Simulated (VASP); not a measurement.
Wanted: the native input for a VASP 6.6.1 run.

```yaml
Task: single point
Functional: r2SCAN
Potentials_or_basis: VASP PAW PBE potentials, release 64 (Ge_d)
Cutoff: 520 eV
k_mesh: 6 × 6 × 6
Occupations: fermi-dirac, width 0.1 eV
Spin: no spin polarisation
Dipole_correction: no
Further_INCAR_settings: ALGO = Normal; EDIFF = 1e-06; NBANDS = 36
```

The system is Ge.

```
Ge
1.0
     0.00000    2.88574    5.11566
     2.63050    0.00000    5.11566
     2.63050    2.88574    0.00000
Ge
4
Direct
  0.78187 0.78187 0.21813
  0.21813 0.21813 0.78187
  0.27351 0.72649 0.27351
  0.72649 0.27351 0.72649
```

One way to write it, as run:

POSCAR

```
Ge
1.0
    0.0000000000      2.8857400000      5.1156650000
    2.6304970000      0.0000000000      5.1156650000
    2.6304970000      2.8857400000      0.0000000000
Ge
4
Direct
    0.7818670000      0.7818670000      0.2181330000
    0.2181330000      0.2181330000      0.7818670000
    0.2735100000      0.7264900000      0.2735100000
    0.7264900000      0.2735100000      0.7264900000
```

INCAR.step1

```
SYSTEM = Ge
PREC = Accurate
ENCUT = 520
ISMEAR = -1
SIGMA = 0.1
LREAL = .False.
LASPH = .True.
NELM = 60
NBANDS = 36
GGA = PE
ALGO = Normal
EDIFF = 1E-4
LWAVE = .True.
LCHARG = .False.
```

INCAR.step2

```
SYSTEM = Ge
PREC = Accurate
ENCUT = 520
EDIFF = 1E-6
ISMEAR = -1
SIGMA = 0.1
LREAL = .False.
LASPH = .True.
NELM = 60
ALGO = Normal
ISIF = 2
LWAVE = .False.
LCHARG = .False.
METAGGA = R2SCAN
LMIXTAU = .True.
NBANDS = 36
ISTART = 1
```

KPOINTS

```
Automatic mesh
0
Gamma
  6 6 6
  0 0 0
```

Potentials or basis: VASP PAW PBE potentials, release 64 (Ge_d).

Run with:

```sh
$ cat potpaw_PBE.64/Ge_d/POTCAR > POTCAR
$ cp INCAR.step1 INCAR
$ mpirun -np 1 vasp_std > vasp.out
$ cp INCAR.step2 INCAR
$ mpirun -np 1 vasp_std > vasp.out
```

Results of the run:

```
Pressure               : -2.2 GPa
Largest force          : 0.049 eV/Å
Band gap on the k mesh : zero (bands 28 and 29 overlap by 3.49 eV)
```

Caveat: the PAW data sets were made with another functional, which shifts forces and pressure a little.

Run time: 16 min on 1 thread of Intel(R) Xeon(R) Platinum 8259CL CPU @ 2.50GHz (Skylake/Cascade Lake) (shared host), peak memory 0.31 GiB.
